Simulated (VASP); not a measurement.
# K (I4/mmm) in VASP: single point with PBE

Aim: the single point of K with PBE.

Program: VASP 6.6.1. These are calculated values, not measurements. Logs are shortened: lines on timing, memory, paths and dates and some standing lists are left out, and cuts for length are marked.

### 1 The cell of the first run

It takes space group I4/mmm (No. 139, tetragonal). Conventional cell: a = 5.395 Å, b = 5.395 Å, c = 5.611 Å, α = 90.00°, β = 90.00°, γ = 90.00°.

### 2 Single point, PBE

The input, INCAR:

```
SYSTEM = K
PREC     = Accurate       ! precision mode
ENCUT    = 500            ! plane-wave cutoff, eV
EDIFF    = 1E-6           ! SCF threshold, eV
ISMEAR   = -1             ! smearing method
SIGMA    = 0.05           ! smearing width, eV
LREAL    = .FALSE.        ! projectors in reciprocal space
LASPH    = .TRUE.         ! aspherical terms in the spheres
NELM     = 120            ! most SCF steps
ALGO     = Normal         ! electronic algorithm
ISIF     = 2              ! what is computed and relaxed
LWAVE    = .FALSE.        ! write WAVECAR
LCHARG   = .FALSE.        ! write CHGCAR
GGA      = PE             ! functional
NBANDS   = 10             ! bands
GGA_COMPAT= .FALSE.
```

The input, KPOINTS:

```
Automatic mesh
0
G
  7 7 7
  0 0 0
```

The input, POSCAR:

```
K
1.0
   -2.6975585167      2.6975585167      2.8054608574
    2.6975585167     -2.6975585167      2.8054608574
    2.6975585167      2.6975585167     -2.8054608574
K
1
Direct
    0.0000000000      0.0000000000      0.0000000000
```

Potentials or basis: VASP PAW PBE potentials, release 64 (K_sv).

Command:

```sh
cat potpaw_PBE.64/K_sv/POTCAR > POTCAR
mpirun -np 1 vasp_std > vasp.out
```

OUTCAR:

```text
SYSTEM = K
   PREC = Accurate
   ENCUT = 500
   EDIFF = 1E-6
   ISMEAR = -1
   LREAL = .FALSE.
   LASPH = .TRUE.
   NELM = 120
   ISIF = 2
   GGA = PE

 ion  position               nearest neighbor table
   1  0.000  0.000  0.000-

  LATTYP: Found a body centered tetragonal cell.
 ALAT       =     5.3951170334
 C/A-ratio  =     1.0400000000

  Lattice vectors:

 A1 = (  -2.6975585167,   2.6975585167,   2.8054608574)
 A2 = (   2.6975585167,  -2.6975585167,   2.8054608574)
 A3 = (   2.6975585167,   2.6975585167,  -2.8054608574)

Analysis of symmetry for initial positions (statically):
=====================================================================
 Subroutine PRICEL returns:
 Original cell was already a primitive cell.

 Routine SETGRP: Setting up the symmetry group for a
 body centered tetragonal supercell.

 Subroutine GETGRP returns: Found 16 space group operations
 (whereof 16 operations were pure point group operations)
 out of a pool of 16 trial point group operations.

The static configuration has the point symmetry D_4h.

Analysis of symmetry for dynamics (positions and initial velocities):
=====================================================================
 Subroutine PRICEL returns:
 Original cell was already a primitive cell.

 Routine SETGRP: Setting up the symmetry group for a
 body centered tetragonal supercell.

 Subroutine GETGRP returns: Found 16 space group operations
 (whereof 16 operations were pure point group operations)
 out of a pool of 16 trial point group operations.

The dynamic configuration has the point symmetry D_4h.

 Subroutine INISYM returns: Found 16 space group operations
 (whereof 16 operations are pure point group operations),
 and found     1 'primitive' translations

----------------------------------------------------------------------------------------

                                     Primitive cell

  volume of cell :      81.6594

  direct lattice vectors                    reciprocal lattice vectors
    -2.697558517  2.697558517  2.805460857     0.000000000  0.185352791  0.178223838
     2.697558517 -2.697558517  2.805460857     0.185352791  0.000000000  0.178223838
     2.697558517  2.697558517 -2.805460857     0.185352791  0.185352791  0.000000000

  length of vectors
     4.735425485  4.735425485  4.735425485     0.257136916  0.257136916  0.262128431

  position of ions in fractional coordinates (direct lattice)
     0.000000000  0.000000000  0.000000000

  ion indices of the primitive-cell ions
   primitive index   ion index
                 1           1

----------------------------------------------------------------------------------------

 KPOINTS: Automatic mesh

Automatic generation of k-mesh.
 Grid dimensions read from file:
 generate k-points for:    7    7    7

 Generating k-lattice:

  Cartesian coordinates                     Fractional coordinates (reciprocal lattice)
     0.000000000  0.026478970  0.025460548     0.142857143  0.000000000  0.000000000
     0.026478970  0.000000000  0.025460548     0.000000000  0.142857143  0.000000000
     0.026478970  0.026478970  0.000000000     0.000000000  0.000000000  0.142857143

  Length of vectors
     0.036733845  0.036733845  0.037446919

  Shift w.r.t. Gamma in fractional coordinates (k-lattice)
     0.000000000  0.000000000  0.000000000

 Subroutine IBZKPT returns following result:
 ===========================================

 Found     40 irreducible k-points:

 Following reciprocal coordinates:
            Coordinates               Weight
  0.000000  0.000000  0.000000      1.000000
  0.142857 -0.000000  0.000000      8.000000
  0.285714  0.000000  0.000000      8.000000
  0.428571  0.000000  0.000000      8.000000
  0.142857  0.142857  0.000000      8.000000
  0.285714  0.142857  0.000000     16.000000
[... 16 lines left out ...]
 -0.142857  0.285714  0.142857      8.000000
 -0.428571  0.428571  0.142857      8.000000
 [... further k-points ...]
   k-points           NKPTS =     40   k-points in BZ     NKDIM =     40   number of bands    NBANDS=     10
   number of dos      NEDOS =    301   number of ions     NIONS =      1
   total plane-waves  NPLWV =  46656
   dimension x,y,z NGX =    36 NGY =   36 NGZ =   36
   dimension x,y,z NGXF=    72 NGYF=   72 NGZF=   72
   ions per type =               1
   NGX,Y,Z   is equivalent  to a cutoff of  12.64, 12.64, 12.64 a.u.
   NGXF,Y,Z  is equivalent  to a cutoff of  25.28, 25.28, 25.28 a.u.
 SYSTEM =  K
   PREC   = accura    normal or accurate (medium, high low for compatibility)
   ISTART =      0    job   : 0-new  1-cont  2-samecut
   ICHARG =      2    charge: 1-file 2-atom 10-const
   ISPIN  =      1    spin polarized calculation?
   LNONCOLLINEAR =      F non collinear calculations
   LSORBIT =      F    spin-orbit coupling
   LASPH  =      T    aspherical Exc in radial PAW
   ENCUT  =  500.0 eV  36.75 Ry    6.06 a.u.   8.63  8.63  8.63*2*pi/ulx,y,z
   NELM   =    120;   NELMIN=  2; NELMDL= -5     # of ELM steps
   EDIFF  = 0.1E-05   stopping-criterion for ELM
   LREAL  =      F    real-space projection
   EDIFFG = 0.1E-04   stopping-criterion for IOM
   NSW    =      0    number of steps for IOM
   IBRION =     -1    ionic relax: 0-MD 1-quasi-New 2-CG
   NFREE  =      0    steps in history (QN), initial steepest desc. (CG)
   ISIF   =      2    stress and relaxation
   ISYM   =      2    0-nonsym 1-usesym 2-fastsym
   POTIM  = 0.5000    time-step for ionic-motion
   TEBEG  =    0.0;   TEEND  =   0.0 temperature during run
   PSTRESS=    0.0 pullay stress
   NELECT =       9.0000    total number of electrons
   NUPDOWN=      -1.0000    fix difference up-down
   EMIN   =  10.00;   EMAX   =-10.00  energy-range for DOS
   EFERMI =   0.00;   METHOD = LEGACY
   ISMEAR =    -1;   SIGMA  =   0.05  broadening in eV -4-tet -1-fermi 0-gaus
   EFERMI_NEDOS =   21; number of points for ismear=-14 and -15
   IALGO  =     38    algorithm
   IMIX   =      4    mixing-type and parameters
     AMIX     =   0.40;   BMIX     =  1.00
     AMIX_MAG =   1.60;   BMIX_MAG =  1.00
  volume/ion in A,a.u.               =      81.66       551.06
  Fermi-wavevector in a.u.,A,eV,Ry     =   0.784911  1.483266  8.382347  0.616085
  Thomas-Fermi vector in A             =   1.889140
   LORBIT       =      0    0 simple, 1 ext, 2 COOP (PROOUT), +10 PAW based schemes
   GGA     = PE    functional components
   LHFCALC =     F    Hartree Fock is set to
   AEXX    =    0.0000 exact exchange contribution
   IVDW    =     0    specifies the selected vdW correction
   LEPSILON=     F    determine dielectric tensor
   LRPA    =     F    only Hartree local field effects (RPA)
 non-spin polarized calculation
  energy-cutoff  :      500.00
  volume of cell :       81.66
 maximum number of plane-waves:      2087
   NGX = 17   NGY = 17   NGZ = 17

 number of electron       9.0000000 magnetization

 Free energy of the ion-electron system (eV)
  ---------------------------------------------------
  ext. energy  EPLUGINS =         0.00000000
  ---------------------------------------------------
  free energy    TOTEN  =        -1.04435775 eV

  energy without entropy =       -1.03694896  energy(sigma->0) =       -1.04065335

 E-fermi :  -0.3357     XC(G=0):  -5.4058

 val. band max:       -0.3670759931   @ k =  -0.2857   0.4286   0.1429
 cond. band min:      -0.2832581766   @ k =  -0.1429  -0.4286   0.1429
 fundamental gap:      0.0838178165
 Fermi energy:        -0.3356599266

 k-point     1 :       0.0000    0.0000    0.0000
  band No.  band energies     occupation
      1     -32.5377      2.00000
      2     -15.9927      2.00000
      3     -15.9927      2.00000
      4     -15.9927      2.00000
      5      -2.3476      2.00000
      6       3.7948      0.00000
      7       3.7948      0.00000
      8       3.9724      0.00000
      9       4.5768      0.00000
     10       4.8144      0.00000

 k-point     2 :       0.1429   -0.0000    0.0000
  band No.  band energies     occupation
      1     -32.5372      2.00000
      2     -16.0015      2.00000
      3     -15.9956      2.00000
      4     -15.9926      2.00000
      5      -2.1185      2.00000
      6       3.3541      0.00000
      7       3.6057      0.00000
      8       4.0701      0.00000
      9       4.3938      0.00000
     10       4.7091      0.00000

 k-point     3 :       0.2857    0.0000    0.0000
  band No.  band energies     occupation
      1     -32.5362      2.00000
      2     -16.0211      2.00000
      3     -16.0021      2.00000
      4     -15.9924      2.00000
      5      -1.4560      2.00000
      6       2.1559      0.00000
      7       3.1689      0.00000
      8       4.4626      0.00000
      9       4.5741      0.00000
     10       4.7037      0.00000

 k-point     4 :       0.4286    0.0000    0.0000
  band No.  band energies     occupation
      1     -32.5353      2.00000
      2     -16.0366      2.00000
      3     -16.0073      2.00000
      4     -15.9923      2.00000
      5      -0.4375      1.76935
      6       0.8349      0.00000
      7       2.8936      0.00000
      8       4.3082      0.00000
      9       4.9806      0.00000
     10       5.3798      0.00000
[... 222 lines left out ...]
 k-point    22 :      -0.2857    0.2857    0.1429
  band No.  band energies     occupation
      1     -32.5357      2.00000
      2     -16.0199      2.00000
      3     -16.0064      2.00000
      4     -15.9998      2.00000
      5      -1.1997      2.00000
      6       2.3549      0.00000
      7       2.9293      0.00000
      8       3.5921      0.00000
      9       4.5287      0.00000
     10       5.0490      0.00000

 k-point    23 :      -0.1429    0.2857    0.1429
  band No.  band energies     occupation
      1     -32.5357      2.00000
      2     -16.0205      2.00000
      3     -16.0051      2.00000
      4     -16.0000      2.00000
      5      -1.2083      2.00000
      6       2.2196      0.00000
      7       3.1648      0.00000
      8       3.5111      0.00000
      9       4.5725      0.00000
     10       5.0437      0.00000

 k-point    24 :      -0.4286    0.4286    0.1429
  band No.  band energies     occupation
      1     -32.5349      2.00000
      2     -16.0339      2.00000
      3     -16.0123      2.00000
      4     -15.9996      2.00000
      5      -0.1637      0.06217
      6       1.0885      0.00000
      7       2.6795      0.00000
      8       3.4036      0.00000
      9       4.8972      0.00000
     10       5.2232      0.00000

 [... further k-points ...]

------------------------ aborting loop because EDIFF is reached ----------------------------------------

  FORCE on cell =-STRESS in cart. coord.  units (eV):
  Direction    XX          YY          ZZ          XY          YZ          ZX
  --------------------------------------------------------------------------------------
  -------------------------------------------------------------------------------------
  Total       -0.1640595     -0.1640595     -0.1501704      0.0000000      0.0000000      0.0000000
  in kB       -3.2188889     -3.2188889     -2.9463809      0.0000000      0.0000000      0.0000000
  external PRESSURE =      -3.1280529 kB  Pullay stress =       0.0000000 kB

 VOLUME and BASIS-vectors are now :
 -----------------------------------------------------------------------------
  energy-cutoff  :      500.00
  volume of cell :       81.66
      direct lattice vectors                 reciprocal lattice vectors
    -2.697558517  2.697558517  2.805460857     0.000000000  0.185352791  0.178223838
     2.697558517 -2.697558517  2.805460857     0.185352791  0.000000000  0.178223838
     2.697558517  2.697558517 -2.805460857     0.185352791  0.185352791  0.000000000

 POSITION                                       TOTAL-FORCE (eV/Angst)
 -----------------------------------------------------------------------------------
      0.00000      0.00000      0.00000         0.000000     -0.000000      0.000000
 -----------------------------------------------------------------------------------
    total drift:                               -0.000000      0.000000      0.000000

  FREE ENERGIE OF THE ION-ELECTRON SYSTEM (eV)
  ---------------------------------------------------
  free  energy   TOTEN  =        -1.0443577488 eV

  energy  without entropy=       -1.0369489560  energy(sigma->0) =       -1.04065335
```

Wall time 23 s (1 thread of Intel Xeon Platinum 8375C at 2.90GHz (Ice Lake), shared host); peak memory 0.2 GiB.

What came out:

```
Free energy            : -1.0444 eV
Pressure               : -0.3 GPa
Band gap on the k mesh : zero (an odd number of electrons rules out a gap without spin polarisation)
```

The gap in the log of VASP goes by the Fermi energy; the results here count the filled bands.